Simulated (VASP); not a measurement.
**Au2S: single point with r2SCAN**

The system is Au2S.

```
CELL_PARAMETERS angstrom
5.27483 0.00000 0.00000
0.00000 5.27483 0.00000
0.00000 0.00000 5.27483
ATOMIC_POSITIONS crystal
S 0.00000 0.00000 0.00000
S 0.50000 0.50000 0.50000
Au 0.25000 0.25000 0.25000
Au 0.25000 0.75000 0.75000
Au 0.75000 0.75000 0.25000
Au 0.75000 0.25000 0.75000
```

| Quantity | Value |
| --- | --- |
| Program | VASP 6.6.1 |
| Task | single point |
| Functional | r2SCAN |
| Potentials or basis | VASP PAW PBE potentials, release 64 (S, Au) |
| Cutoff | 520 eV |
| k mesh | 4 × 4 × 4 |
| Occupations | gaussian, width 0.1 eV |
| Spin | no spin polarisation |

| Property | Result |
| --- | --- |
| Pressure | 0.0 GPa |
| Band gap on the k mesh | 2.43 eV |

Levels at points of the mesh, in eV from the valence-band top:
```tsv
k point	band 26	band 27	band 28	band 29	band 30	band 31
(0.00, 0.00, 0.00)	0.00	0.00	0.00	2.43	2.43	2.50
(0.50, 0.00, 0.00)	-0.67	-0.40	-0.40	4.59	4.59	4.76
(0.50, 0.50, 0.00)	-0.68	-0.58	-0.58	2.86	2.86	4.39
(0.50, 0.50, 0.50)	-0.69	-0.69	-0.69	3.94	3.94	3.94
```

Run time: 2.8 min on 1 thread of Intel(R) Xeon(R) Platinum 8259CL CPU @ 2.50GHz (Skylake/Cascade Lake), with other jobs on the host, peak memory 0.27 GiB.

Caveat: the PAW data sets were made with another functional, which shifts forces and pressure a little; spin-orbit coupling is left out, which moves the levels of the heavy elements. A k mesh can miss the band edges.
